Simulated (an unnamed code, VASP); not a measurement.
**Cd3S5: VASP beside the unnamed code**

```
Cd S
1.0
     4.10338    0.00000    0.00000
    -2.05169    3.55363    0.00000
     0.00000    0.00000   12.49201
Cd S
3 5
Direct
  0.66667 0.33333 0.87576
  0.33333 0.66667 0.12424
  0.00000 0.00000 0.50000
  0.66667 0.33333 0.22663
  0.66667 0.33333 0.39463
  0.33333 0.66667 0.77337
  0.33333 0.66667 0.60537
  0.00000 0.00000 0.00000
```

Alike in both runs: functional PBE; k mesh 12 × 12 × 4; occupations gaussian, width 0.1 eV; no spin polarisation.

The unnamed code relaxed the structure, and its values are those at the end. VASP's run is a single point on that final structure, the one shown.

```csv
,VASP,unnamed code
version,VASP 6.6.1,unnamed code
potentials or method,"VASP PAW PBE potentials, release 64 (Cd_sv_GW, S)","scalar-relativistic, plane waves, PAW"
plane-wave cutoff (eV),630,420
valence electrons in the cell,90,90
```

|  | VASP | unnamed code | unnamed code less VASP |
| --- | --- | --- | --- |
| gap on the k mesh at the Fermi level (eV) | none | none | - |
| pressure (GPa) | -0.2 | 0.0 | +0.23 |
| rms of the force components (eV/Å) | 0.041 | 0.001 | -0.0401 |

A gap of «none» marks a metal or a gap that the smearing closes.

How long it took:

|  | VASP | unnamed code |
| --- | --- | --- |
| wall time | not given | 56 s |
| run on | 1 core | 1 thread |
| processor | Intel Xeon Platinum 8488C (Sapphire Rapids) | AMD EPYC 9R45 (Zen 5) |
| launch command | `mpirun -np 1 vasp_std > vasp.out` | `dft run input.yaml --threads 1 --pin off --max-ram 2560MiB --backend cpu --events-out ev --progress --plain --runs-dir out` |

Each time is that of a single run on a shared host, so it is rough. The unnamed code's time covers its whole relaxation, of 4 steps. The unnamed code was a development build.
